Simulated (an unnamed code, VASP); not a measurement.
**Two plane-wave programs on Sn3Se**

```
CELL_PARAMETERS angstrom
0.00000 3.65819 3.65819
3.65819 0.00000 3.65819
3.65819 3.65819 0.00000
ATOMIC_POSITIONS crystal
Sn 0.25000 0.25000 0.25000
Sn 0.75000 0.75000 0.75000
Sn 0.51139 0.51139 0.48861
Se 0.00000 0.00000 0.00000
```

Alike in both runs: task single point; functional PBEsol; k mesh 12 × 12 × 12; occupations gaussian, width 0.15 eV; no spin polarisation.

|  | VASP | unnamed code |
| --- | --- | --- |
| version | VASP 6.6.1 | unnamed code |
| potentials or method | VASP PAW PBE potentials, release 64 (Sn_d, Se) | scalar-relativistic, plane waves, PAW |
| plane-wave cutoff (eV) | 520 | 420 |
| valence electrons in the cell | 48 | 58 |

|  | VASP | unnamed code | unnamed code less VASP |
| --- | --- | --- | --- |
| gap on the k mesh at the Fermi level (eV) | none | none | - |
| pressure (GPa) | 0.2 | 0.2 | +0.02 |
| traceless stress, the component that is largest in VASP (GPa) | -0.06 | -0.06 | 0.000 |
| rms of the force components (eV/Å) | 0.086 | 0.085 | -0.0003 |

VASP's potentials were made for PBE, not for PBEsol. Atom by atom the forces differ by 0.000 eV/Å (rms over components). A gap of «none» marks a metal or a gap that the smearing closes. VASP's potentials hold 48 valence electrons a cell and the unnamed code's 58, so a difference there can come from the potentials and not from the codes.

Cost of the runs:

|  | VASP | unnamed code |
| --- | --- | --- |
| wall time | not given | 24 s |
| run on | 1 core | 1 thread |
| processor | Intel Xeon 6975P-C (Granite Rapids) | Intel Xeon 6975P-C (Granite Rapids) |
| launch command | `mpirun -np 1 vasp_std > vasp.out` | `dft run input.yaml --threads 1 --pin off --max-ram 2560MiB --backend cpu --events-out ev --progress --plain --runs-dir out` |

Each run was timed once on a shared host, so it is rough. A time includes anything else that the run computed. The unnamed code was a development build.
